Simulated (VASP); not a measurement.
TaN: single point with PBE+U

The system is TaN.

```
Ta N
1.0
     0.00000    2.17900    2.17900
     2.17900    0.00000    2.17900
     2.17900    2.17900    0.00000
Ta N
1 1
Direct
  0.50000 0.50000 0.50000
  0.00000 0.00000 0.00000
```

```
Program                : VASP 6.6.1
Task                   : single point
Functional             : PBE
Potentials or basis    : VASP PAW PBE potentials, release 64 (Ta_pv, N)
Cutoff                 : 600 eV
k mesh                 : 7 × 7 × 7
Occupations            : gaussian, width 0.05 eV
Spin                   : collinear spin, zero start
Starting moments       : [0.0, 0.0] μB
Hubbard terms          : Ta d U = 2.0 eV
Dipole correction      : no
Further INCAR settings : ALGO = Normal; EDIFF = 1e-06; NBANDS = 19
```

```
Pressure                                              : 21.5 GPa
Band gap on the k mesh                                : zero (filled and empty bands overlap)
Net moment                                            : 0.00 μB per cell
Valence electrons inside the program's atomic spheres : Ta 8.94; N 3.80
```

Levels at points of the mesh, in eV from the Fermi level:
Spin up:
| k point | band 5 | band 6 | band 7 | band 8 | band 9 | band 10 | band 11 | band 12 |
| --- | --- | --- | --- | --- | --- | --- | --- | --- |
| (0.00, 0.00, 0.00) | -4.00 | -4.00 | -4.00 | -2.18 | -2.18 | -2.18 | 0.19 | 0.19 |
Spin down:
| k point | band 4 | band 5 | band 6 | band 7 | band 8 | band 9 | band 10 | band 11 | band 12 | band 13 |
| --- | --- | --- | --- | --- | --- | --- | --- | --- | --- | --- |
| (0.00, 0.00, 0.00) | -19.24 | -4.00 | -4.00 | -4.00 | -2.18 | -2.18 | -2.18 | 0.19 | 0.19 | 1.56 |

Eigenvalues of the final occupation matrices:
```csv
site,spin,trace,eigenvalues
site 1 d,1,1.23,0.21 0.21 0.27 0.27 0.27
site 1 d,2,1.23,0.21 0.21 0.27 0.27 0.27
```

Run time: 16 s on 1 thread of Intel Xeon 8481C, on a shared host, peak memory 0.18 GiB.

Caveat: the cell stands under pressure; spin-orbit coupling is left out, which moves the levels of the heavy elements.
